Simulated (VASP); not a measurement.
Wanted: the native input for a VASP 6.6.1 run.

```
Task                   : single point
Functional             : PBE
Potentials or basis    : VASP PAW PBE potentials, release 64 (S)
Cutoff                 : 500 eV
k mesh                 : 6 × 6 × 6
Occupations            : gaussian, width 0.1 eV
Spin                   : no spin polarisation
Dipole correction      : no
Further INCAR settings : ALGO = Normal; EDIFF = 1e-06; NBANDS = 13
```

The structure of S lies in POSCAR:

```
S
1.0
    2.0811871024      1.2015739338      3.8593119614
   -2.0811871024      1.2015739338      3.8593119614
    0.0000000000     -2.4031478676      3.8593119614
S
2
Direct
    0.2275400000      0.2275400000      0.2275400000
    0.7724600000      0.7724600000      0.7724600000
```

One way to write it, as run:

INCAR

```
SYSTEM = S
  PREC = Accurate
  ENCUT = 500
  EDIFF = 1E-6
  ISMEAR = 0
  SIGMA = 0.1
  LREAL = .FALSE.
  LASPH = .TRUE.
  NELM = 120
  ALGO = Normal
  ISIF = 2
  LWAVE = .FALSE.
  LCHARG = .TRUE.
  GGA = PE
  LELF = .TRUE.
  LVHAR = .TRUE.
  NBANDS = 13
  GGA_COMPAT = .FALSE.
```

KPOINTS

```
regular mesh
0
G
  6 6 6
  0 0 0
```

Potentials or basis: VASP PAW PBE potentials, release 64 (S).

Run with:

```bash
$ cat potpaw_PBE.64/S/POTCAR > POTCAR
$ mpirun -np 1 vasp_std > vasp.out
```

It gave:

```json
{"Pressure": "-11.0 GPa", "Largest force": "0.797 eV/Å", "Band gap on the k mesh": "zero (bands 6 and 7 overlap by 1.16 eV)"}
```

Caveat: the cell stands under tension.

Wall time 33 s on 1 thread of Intel Xeon 8259CL, on a shared host, peak memory 0.19 GiB.
